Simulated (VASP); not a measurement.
# Ga2SeS3 (P3m1) in VASP: notebook

The runs below take Ga2SeS3 through relaxation of cell and atoms, single point, with PBE.

Program: VASP 6.6.1. These are calculated values, not measurements. Logs are shortened: lines on timing, memory, paths and dates and some standing lists are left out, and cuts for length are marked.

## Step 1: The cell of the first run

Symmetry: P3m1, No. 156, trigonal system. Conventional cell: a = 3.650 Å, b = 3.650 Å, c = 11.200 Å, α = 90.00°, β = 90.00°, γ = 120.00°. Ga (site symmetry 3m) has 4 S at 2.27 to 2.30 Å within 3.0 Å. Within 3.3 Å of Ga (site symmetry 3m) lie 6 S at 2.48 to 2.53 Å. Se (site symmetry 3m) has 6 S at 3.40 to 3.42 Å and 6 Se at 3.65 Å and 4 Ga at 3.99 to 4.10 Å within 4.5 Å. Within 3.0 Å of S (site symmetry 3m) lie 3 Ga at 2.27 Å. S (site symmetry 3m) has 4 Ga at 2.30 to 2.53 Å within 3.0 Å. Within 3.5 Å of S (site symmetry 3m) lie 3 Ga at 2.48 Å and 3 Se at 3.42 Å and 3 S at 3.42 Å.

## Step 2: Relaxation of cell and atoms, PBE

File INCAR:

```
SYSTEM = Ga2SeS3
  PREC = Accurate
  ENCUT = 500
  EDIFF = 1E-7
  ISMEAR = 0
  SIGMA = 0.15
  LREAL = .False.
  LASPH = .True.
  NELM = 120
  ALGO = Normal
  ISIF = 3
  LWAVE = .False.
  LCHARG = .False.
  GGA = PE
  IBRION = 2
  NSW = 36
  EDIFFG = -0.08
  GGA_COMPAT = .False.
  NELMIN = 4
```

File KPOINTS:

```
regular mesh
0
Gamma
  4 4 1
  0 0 0
```

File POSCAR:

```
Ga2SeS3
1.0
    3.6500000000      0.0000000000      0.0000000000
   -1.8250000000      3.1609927200      0.0000000000
    0.0000000000      0.0000000000     11.2000000000
Ga Se S
2 1 3
Direct
    0.6666666700      0.3333333300      0.4460000000
    0.3333333300      0.6666666700      0.1160000000
    0.3333333300      0.6666666700      0.7600000000
    0.0000000000      0.0000000000      0.5220000000
    0.6666666700      0.3333333300      0.2410000000
    0.0000000000      0.0000000000      0.0000000000
```

Potentials or basis: VASP PAW PBE potentials, release 64 (Ga_d, Se, S).

Started as:

```sh
> cat potpaw_PBE.64/Ga_d/POTCAR potpaw_PBE.64/Se/POTCAR potpaw_PBE.64/S/POTCAR > POTCAR
> mpirun -np 1 vasp_std > vasp.out
```

OUTCAR:

```text
SYSTEM = Ga2SeS3
   PREC = Accurate
   ENCUT = 500
   EDIFF = 1E-7
   ISMEAR = 0
   LREAL = .False.
   LASPH = .True.
   NELM = 120
   ISIF = 3
   GGA = PE
   IBRION = 2
   NSW = 36
   EDIFFG = -0.08
   NELMIN = 4

 ion  position               nearest neighbor table
   1  0.667  0.333  0.446-   4 2.27   4 2.27   4 2.27   5 2.30
   2  0.333  0.667  0.116-   6 2.48   6 2.48   6 2.48   5 2.53   5 2.53   5 2.53
   3  0.333  0.667  0.760-
   4  0.000  0.000  0.522-   1 2.27   1 2.27   1 2.27
   5  0.667  0.333  0.241-   1 2.30   2 2.53   2 2.53   2 2.53
   6  0.000  0.000  0.000-   2 2.48   2 2.48   2 2.48

  LATTYP: Found a hexagonal cell.
 ALAT       =     3.6500000000
 C/A-ratio  =     3.0684931507

  Lattice vectors:

 A1 = (   3.6500000000,   0.0000000000,   0.0000000000)
 A2 = (  -1.8250000000,   3.1609927200,   0.0000000000)
 A3 = (   0.0000000000,   0.0000000000,  11.2000000000)

Analysis of symmetry for initial positions (statically):
=====================================================================
 Subroutine PRICEL returns:
 Original cell was already a primitive cell.

 Routine SETGRP: Setting up the symmetry group for a
 hexagonal supercell.

 Subroutine GETGRP returns: Found  6 space group operations
 (whereof  6 operations were pure point group operations)
 out of a pool of 24 trial point group operations.

The static configuration has the point symmetry C_3v.

Analysis of symmetry for dynamics (positions and initial velocities):
=====================================================================
 Subroutine PRICEL returns:
 Original cell was already a primitive cell.

 Routine SETGRP: Setting up the symmetry group for a
 hexagonal supercell.

 Subroutine GETGRP returns: Found  6 space group operations
 (whereof  6 operations were pure point group operations)
 out of a pool of 24 trial point group operations.

The dynamic configuration has the point symmetry C_3v.

 Subroutine INISYM returns: Found  6 space group operations
 (whereof  6 operations are pure point group operations),
 and found     1 'primitive' translations

----------------------------------------------------------------------------------------

                                     Primitive cell

  volume of cell :     129.2214

  direct lattice vectors                    reciprocal lattice vectors
     3.650000000  0.000000000  0.000000000     0.273972603  0.158178156  0.000000000
    -1.825000000  3.160992720  0.000000000     0.000000000  0.316356312  0.000000000
     0.000000000  0.000000000 11.200000000     0.000000000  0.000000000  0.089285714

  length of vectors
     3.650000000  3.649999997 11.200000000     0.316356312  0.316356312  0.089285714

  position of ions in fractional coordinates (direct lattice)
     0.666666670  0.333333330  0.446000000
     0.333333330  0.666666670  0.116000000
     0.333333330  0.666666670  0.760000000
     0.000000000  0.000000000  0.522000000
     0.666666670  0.333333330  0.241000000
     0.000000000  0.000000000  0.000000000

  ion indices of the primitive-cell ions
   primitive index   ion index
                 1           1
                 2           2
                 3           3
                 4           4
                 5           5
                 6           6

----------------------------------------------------------------------------------------

 KPOINTS: regular mesh

Automatic generation of k-mesh.
 Grid dimensions read from file:
 generate k-points for:    4    4    1

 Generating k-lattice:

  Cartesian coordinates                     Fractional coordinates (reciprocal lattice)
     0.068493151  0.039544539  0.000000000     0.250000000  0.000000000  0.000000000
     0.000000000  0.079089078  0.000000000     0.000000000  0.250000000  0.000000000
     0.000000000  0.000000000  0.089285714     0.000000000  0.000000000  1.000000000

  Length of vectors
     0.079089078  0.079089078  0.089285714

  Shift w.r.t. Gamma in fractional coordinates (k-lattice)
     0.000000000  0.000000000  0.000000000

 Subroutine IBZKPT returns following result:
 ===========================================

 Found      4 irreducible k-points:

 Following reciprocal coordinates:
            Coordinates               Weight
  0.000000  0.000000  0.000000      1.000000
  0.250000  0.000000  0.000000      6.000000
  0.500000  0.000000  0.000000      3.000000
  0.250000  0.250000  0.000000      6.000000
   k-points           NKPTS =      4   k-points in BZ     NKDIM =      4   number of bands    NBANDS=     30
   number of dos      NEDOS =    301   number of ions     NIONS =      6
   total plane-waves  NPLWV =  65856
   dimension x,y,z NGX =    28 NGY =   28 NGZ =   84
   dimension x,y,z NGXF=    56 NGYF=   56 NGZF=  168
   ions per type =               2   1   3
   NGX,Y,Z   is equivalent  to a cutoff of  12.75, 12.75, 12.47 a.u.
   NGXF,Y,Z  is equivalent  to a cutoff of  25.51, 25.51, 24.94 a.u.
 SYSTEM =  Ga2SeS3
   PREC   = accura    normal or accurate (medium, high low for compatibility)
   ISTART =      0    job   : 0-new  1-cont  2-samecut
   ICHARG =      2    charge: 1-file 2-atom 10-const
   ISPIN  =      1    spin polarized calculation?
   LNONCOLLINEAR =      F non collinear calculations
   LSORBIT =      F    spin-orbit coupling
   LASPH  =      T    aspherical Exc in radial PAW
   ENCUT  =  500.0 eV  36.75 Ry    6.06 a.u.   6.65  6.65 20.42*2*pi/ulx,y,z
   NELM   =    120;   NELMIN=  4; NELMDL= -5     # of ELM steps
   EDIFF  = 0.1E-06   stopping-criterion for ELM
   LREAL  =      F    real-space projection
   EDIFFG = -.8E-01   stopping-criterion for IOM
   NSW    =     36    number of steps for IOM
   IBRION =      2    ionic relax: 0-MD 1-quasi-New 2-CG
   NFREE  =      1    steps in history (QN), initial steepest desc. (CG)
   ISIF   =      3    stress and relaxation
   ISYM   =      2    0-nonsym 1-usesym 2-fastsym
   POTIM  = 0.5000    time-step for ionic-motion
   TEBEG  =    0.0;   TEEND  =   0.0 temperature during run
   PSTRESS=    0.0 pullay stress
   NELECT =      50.0000    total number of electrons
   NUPDOWN=      -1.0000    fix difference up-down
   EMIN   =  10.00;   EMAX   =-10.00  energy-range for DOS
   EFERMI =   0.00;   METHOD = LEGACY
   ISMEAR =     0;   SIGMA  =   0.15  broadening in eV -4-tet -1-fermi 0-gaus
   EFERMI_NEDOS =   21; number of points for ismear=-14 and -15
   IALGO  =     38    algorithm
   IMIX   =      4    mixing-type and parameters
     AMIX     =   0.40;   BMIX     =  1.00
     AMIX_MAG =   1.60;   BMIX_MAG =  1.00
  volume/ion in A,a.u.               =      21.54       145.34
  Fermi-wavevector in a.u.,A,eV,Ry     =   1.192944  2.254337 19.362659  1.423115
  Thomas-Fermi vector in A             =   2.328970
   LORBIT       =      0    0 simple, 1 ext, 2 COOP (PROOUT), +10 PAW based schemes
   GGA     = PE    functional components
   LHFCALC =     F    Hartree Fock is set to
   AEXX    =    0.0000 exact exchange contribution
   IVDW    =     0    specifies the selected vdW correction
   LEPSILON=     F    determine dielectric tensor
   LRPA    =     F    only Hartree local field effects (RPA)
 conjugate gradient relaxation of ions
 non-spin polarized calculation
 Gauss-broadening in eV      SIGMA  =   0.15
  energy-cutoff  :      500.00
  volume of cell :      129.22
 maximum number of plane-waves:      3341
 NGX is ok and might be reduce to    28
   NGX = 13   NGY = 13   NGZ = 41

--------------------------------------- Ionic step        1  -------------------------------------------

 number of electron      49.9999989 magnetization

 Free energy of the ion-electron system (eV)
  ---------------------------------------------------
  ext. energy  EPLUGINS =         0.00000000
  ---------------------------------------------------
  free energy    TOTEN  =       -22.55982469 eV

  energy without entropy =      -22.52586824  energy(sigma->0) =      -22.54284646

------------------------ aborting loop because EDIFF is reached ----------------------------------------

  FORCE on cell =-STRESS in cart. coord.  units (eV):
  Direction    XX          YY          ZZ          XY          YZ          ZX
  --------------------------------------------------------------------------------------
  -------------------------------------------------------------------------------------
  Total       -1.1124165     -1.1124165      0.8378937      0.0000000      0.0000000      0.0000000
  in kB      -13.7925200    -13.7925199     10.3887938      0.0000000      0.0000000      0.0000000
  external PRESSURE =      -5.7320820 kB  Pullay stress =       0.0000000 kB
[... 101 lines left out ...]
  FREE ENERGIE OF THE ION-ELECTRON SYSTEM (eV)
  ---------------------------------------------------
  free  energy   TOTEN  =       -22.7463371614 eV

  energy  without entropy=      -22.7158927389  energy(sigma->0) =      -22.73111495

[... ionic steps 4 to 14 ...]

--------------------------------------- Ionic step       15  -------------------------------------------

 number of electron      50.0000023 magnetization

------------------------ aborting loop because EDIFF is reached ----------------------------------------

  FORCE on cell =-STRESS in cart. coord.  units (eV):
  Direction    XX          YY          ZZ          XY          YZ          ZX
  --------------------------------------------------------------------------------------
  -------------------------------------------------------------------------------------
  Total       -0.0248618     -0.0248618      0.0683715      0.0000000     -0.0000000      0.0000000
  in kB       -0.3070793     -0.3070793      0.8444851      0.0000000     -0.0000000      0.0000000
  external PRESSURE =       0.0767755 kB  Pullay stress =       0.0000000 kB
[... 65 lines left out ...]
  energy  without entropy=      -22.7383980344  energy(sigma->0) =      -22.76356725

--------------------------------------- Ionic step       17  -------------------------------------------

 number of electron      50.0000012 magnetization

 Free energy of the ion-electron system (eV)
  ---------------------------------------------------
  ext. energy  EPLUGINS =         0.00000000
  ---------------------------------------------------
  free energy    TOTEN  =       -22.78977794 eV

  energy without entropy =      -22.73647946  energy(sigma->0) =      -22.76312870

 E-fermi :   3.7171     XC(G=0):  -9.5956

 val. band max:        3.5743705262   @ k =   0.2500   0.2500   0.0000
 cond. band min:       3.7461849375   @ k =   0.2500   0.0000   0.0000
 fundamental gap:      0.1718144113
 Fermi energy:         3.7171088974

 k-point     1 :       0.0000    0.0000    0.0000
  band No.  band energies     occupation
      1     -11.8912      2.00000
      2     -11.7528      2.00000
      3     -11.7528      2.00000
      4     -11.6388      2.00000
      5     -11.6388      2.00000
      6     -11.1023      2.00000
[... 22 lines left out ...]
     29       7.6588      0.00000
     30       8.4288      0.00000

 k-point     2 :       0.2500    0.0000    0.0000
  band No.  band energies     occupation
      1     -11.9640      2.00000
      2     -11.8007      2.00000
      3     -11.7256      2.00000
      4     -11.6623      2.00000
      5     -11.6343      2.00000
      6     -11.1532      2.00000
[... 22 lines left out ...]
     29       7.2969      0.00000
     30       8.8956      0.00000

 k-point     3 :       0.5000    0.0000    0.0000
  band No.  band energies     occupation
      1     -12.0396      2.00000
      2     -11.7875      2.00000
      3     -11.7072      2.00000
      4     -11.6766      2.00000
      5     -11.6202      2.00000
      6     -11.2629      2.00000
[... 22 lines left out ...]
     29       6.4361      0.00000
     30       8.4389      0.00000

 k-point     4 :       0.2500    0.2500    0.0000
  band No.  band energies     occupation
      1     -12.0282      2.00000
      2     -11.7873      2.00000
      3     -11.7174      2.00000
      4     -11.6628      2.00000
      5     -11.6359      2.00000
      6     -11.2027      2.00000
[... 55 lines left out ...]
  FREE ENERGIE OF THE ION-ELECTRON SYSTEM (eV)
  ---------------------------------------------------
  free  energy   TOTEN  =       -22.7897779359 eV

  energy  without entropy=      -22.7364794616  energy(sigma->0) =      -22.76312870

 reached required accuracy - stopping structural energy minimisation
```

Run time: 4.8 min. Hardware: 1 thread of Intel Xeon Platinum 8559C (Emerald Rapids), shared host; peak memory 0.25 GiB.

Results:

```yaml
Free_energy: -22.7898 eV
Relaxed_volume: 21.74 Å³/atom
Relaxed_cell: a = 3.575 Å, b = 3.575 Å, c = 11.783 Å, α = 90.00°, β = 90.00°, γ = 120.00°
Space_group_after_relaxing_to_0.1_Å: P3m1 (No. 156)
Energy_gained_by_relaxing: 38.3 meV/atom
Ionic_steps: 17
Pressure_after_relaxing: -0.1 GPa
Largest_force_after_relaxing: 0.031 eV/Å
Band_gap_on_the_k_mesh: zero (bands 25 and 26 overlap by 1.58 eV)
```

Forces on the atoms (eV/Å):
```
Ga   0.000  0.000 -0.031
Ga   0.000  0.000  0.008
Se   0.000  0.000  0.019
S    0.000  0.000 -0.007
S    0.000  0.000  0.017
S    0.000  0.000 -0.007
```

Step by step:
```csv
step,energy change (eV),largest force (eV/Å),pressure (GPa),volume (Å³)
1,0.0000,1.2175,-0.57,129.22
2,-0.1522,0.4850,-0.11,127.78
3,-0.1865,0.5512,0.35,126.78
4,-0.2100,0.1857,-0.14,127.23
5,-0.2129,0.1301,-0.05,127.12
6,-0.2147,0.1001,0.02,127.01
7,-0.2159,0.1012,0.10,126.84
8,-0.2176,0.0940,0.09,127.01
9,-0.2209,0.1142,0.06,127.51
10,-0.2200,0.3940,0.07,128.54
11,-0.2217,0.2285,0.06,127.94
12,-0.2224,0.2134,0.04,128.02
13,-0.2240,0.1678,0.04,128.26
14,-0.2265,0.0956,0.02,128.75
15,-0.2284,0.1167,0.01,129.72
16,-0.2289,0.0949,-0.03,129.89
17,-0.2300,0.0306,-0.13,130.42
```

Final structure:
```
Ga Se S
1.0
     3.57505    0.00000    0.00000
    -1.78753    3.09609    0.00000
     0.00000    0.00000   11.78299
Ga Se S
2 1 3
Direct
  0.66667 0.33333 0.42955
  0.33333 0.66667 0.11059
  0.33333 0.66667 0.77823
  0.00000 0.00000 0.51957
  0.66667 0.33333 0.23871
  0.00000 0.00000 0.00835
```

Caveat: the k points lie up to 0.53 Å⁻¹ apart in the final cell, too coarse for converged energies and pressures of a metal; this functional lacks dispersion, which binds the layers, so the pressure and a relaxed spacing across them are unreliable.

## Step 3: Single point, PBE

This run uses another cell than the first one, of 21.28 Å³/atom.

File INCAR:

```
SYSTEM = Ga2SeS3
PREC = Accurate
ENCUT = 500
EDIFF = 1E-6
ISMEAR = 0
SIGMA = 0.1
LREAL = .FALSE.
LASPH = .TRUE.
NELM = 120
ALGO = Normal
ISIF = 2
LWAVE = .FALSE.
LCHARG = .FALSE.
GGA = PE
NBANDS = 34
GGA_COMPAT = .FALSE.
```

File KPOINTS:

```
Automatic mesh
0
G
  6 6 2
  0 0 0
```

File POSCAR:

```
Ga2SeS3
1.0
    3.5677502530      0.0000000000      0.0000000000
   -1.7838751265      3.0897623534      0.0000000000
    0.0000000000      0.0000000000     11.5822297637
Ga Se S
2 1 3
Direct
    0.6666666667      0.3333333333      0.4337410857
    0.3333333333      0.6666666667      0.1091681423
    0.3333333333      0.6666666667      0.7717005579
    0.0000000000      0.0000000000      0.5265226804
    0.6666666667      0.3333333333      0.2394204365
    0.0000000000      0.0000000000      0.0044470972
```

Potentials or basis: VASP PAW PBE potentials, release 64 (Ga_d, Se, S).

Started as:

```sh
> cat potpaw_PBE.64/Ga_d/POTCAR potpaw_PBE.64/Se/POTCAR potpaw_PBE.64/S/POTCAR > POTCAR
> mpirun -np 1 vasp_std > vasp.out
```

OUTCAR:

```text
SYSTEM = Ga2SeS3
   PREC = Accurate
   ENCUT = 500
   EDIFF = 1E-6
   ISMEAR = 0
   LREAL = .FALSE.
   LASPH = .TRUE.
   NELM = 120
   ISIF = 2
   GGA = PE

 ion  position               nearest neighbor table
   1  0.667  0.333  0.434-   5 2.25   4 2.32   4 2.32   4 2.32
   2  0.333  0.667  0.109-   6 2.39   6 2.39   6 2.39   5 2.55   5 2.55   5 2.55
   3  0.333  0.667  0.772-
   4  0.000  0.000  0.527-   1 2.32   1 2.32   1 2.32
   5  0.667  0.333  0.239-   1 2.25   2 2.55   2 2.55   2 2.55
   6  0.000  0.000  0.004-   2 2.39   2 2.39   2 2.39

[... 712 lines left out ...]
  -------------------------------------------------------------------------------------
  Total       -0.0233008     -0.0233008      0.4371941      0.0000000      0.0000000     -0.0000000
  in kB       -0.2923952     -0.2923952      5.4862198      0.0000000      0.0000000     -0.0000000
  external PRESSURE =       1.6338098 kB  Pullay stress =       0.0000000 kB

 VOLUME and BASIS-vectors are now :
 -----------------------------------------------------------------------------
  energy-cutoff  :      500.00
  volume of cell :      127.68
      direct lattice vectors                 reciprocal lattice vectors
     3.567750253  0.000000000  0.000000000     0.280288677  0.161824743  0.000000000
    -1.783875126  3.089762353  0.000000000     0.000000000  0.323649487  0.000000000
     0.000000000  0.000000000 11.582229764     0.000000000  0.000000000  0.086339161

 POSITION                                       TOTAL-FORCE (eV/Angst)
 -----------------------------------------------------------------------------------
      1.78388      1.02992      5.02369         0.000000     -0.000000      0.032973
     -0.00000      2.05984      1.26441        -0.000000     -0.000000      0.018260
     -0.00000      2.05984      8.93801         0.000000      0.000000      0.087953
      0.00000      0.00000      6.09831         0.000000      0.000000     -0.138338
      1.78388      1.02992      2.77302         0.000000      0.000000     -0.020712
      0.00000      0.00000      0.05151        -0.000000      0.000000      0.019864
 -----------------------------------------------------------------------------------
    total drift:                                0.000000     -0.000000     -0.001062

  FREE ENERGIE OF THE ION-ELECTRON SYSTEM (eV)
  ---------------------------------------------------
  free  energy   TOTEN  =       -22.7647100223 eV

  energy  without entropy=      -22.7510815765  energy(sigma->0) =      -22.75789580
```

stdout:

```text
POSCAR found type information on POSCAR GaSeS
 POSCAR found :  3 types and       6 ions
 scaLAPACK will be used
 LDA part: xc-table for (Slater+PW92), standard interpolation
 POSCAR, INCAR and KPOINTS ok, starting setup
 FFT: planning ... GRIDC
 FFT: planning ... GRID_SOFT
 FFT: planning ... GRID
 WAVECAR not read
 entering main loop
```

Run time: 79 s. Hardware: 1 thread of Intel Xeon Platinum 8559C (Emerald Rapids), shared host; peak memory 0.25 GiB.

Results:

* Free energy: -22.7647 eV
* Pressure: 0.2 GPa
* Largest force: 0.138 eV/Å
* Band gap on the k mesh: zero (bands 25 and 26 overlap by 1.74 eV)

Forces on the atoms (eV/Å):
```
Ga   0.000  0.000  0.033
Ga   0.000  0.000  0.018
Se   0.000  0.000  0.088
S    0.000  0.000 -0.138
S    0.000  0.000 -0.021
S    0.000  0.000  0.020
```

Levels at points of the mesh, in eV from the Fermi level:
```
           k point  band 23  band 24  band 25  band 26  band 27  band 28
(0.00, 0.00, 0.00)    -0.78     0.14     1.25     1.25     1.63     3.00
(0.50, 0.00, 0.00)    -1.31    -0.96    -0.24     0.37     1.24     1.98
(0.00, 0.00, 0.50)    -0.78    -0.78     1.25     1.25     2.12     2.95
(0.50, 0.00, 0.50)    -1.52    -0.94    -0.63     0.34     1.47     2.15
```

(Continued in part 2 of 2.)
